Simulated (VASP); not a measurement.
CuO, 4 atoms in the cell. It takes space group C2/c (No. 15, monoclinic). The conventional cell has a = 4.684 Å, b = 3.423 Å, c = 5.129 Å, α = 90.00°, β = 99.54°, γ = 90.00°. Cu (site symmetry -1) has 4 O at 1.95 to 1.96 Å within 2.6 Å. Within 3.0 Å of O (site symmetry 2) lie 6 Cu at 1.95 to 2.78 Å and 6 O at 2.62 to 2.90 Å. 

```yaml
Program: VASP 6.6.1
Task: single point
Functional: PBE
Potentials_or_basis: VASP PAW PBE potentials, release 64 (Cu, O)
Cutoff: 600 eV
k_mesh: 5 × 5 × 3
Occupations: gaussian, width 0.05 eV
Spin: collinear spin
Starting_moments: "[1.0, 1.0, 0.0, 0.0] μB"
Hubbard_terms: Cu d U = 4.0 eV
Dipole_correction: no
Further_INCAR_settings: ALGO = Normal; EDIFF = 1e-06; NBANDS = 29
```

Potentials or basis: VASP PAW PBE potentials, release 64 (Cu, O).

Command:

```console
$ cat potpaw_PBE.64/Cu/POTCAR potpaw_PBE.64/O/POTCAR > POTCAR
$ mpirun -np 1 vasp_std > vasp.out
```

Hardware: 1 thread of Oxide Virtual Turin-like Processor, on a shared host.

Task: How long does it take, and how much memory?

Result: It took 97 s on 1 thread of Oxide Virtual Turin-like Processor (shared host), peak memory 0.17 GiB. Counts: scf iterations 16, k points 24.
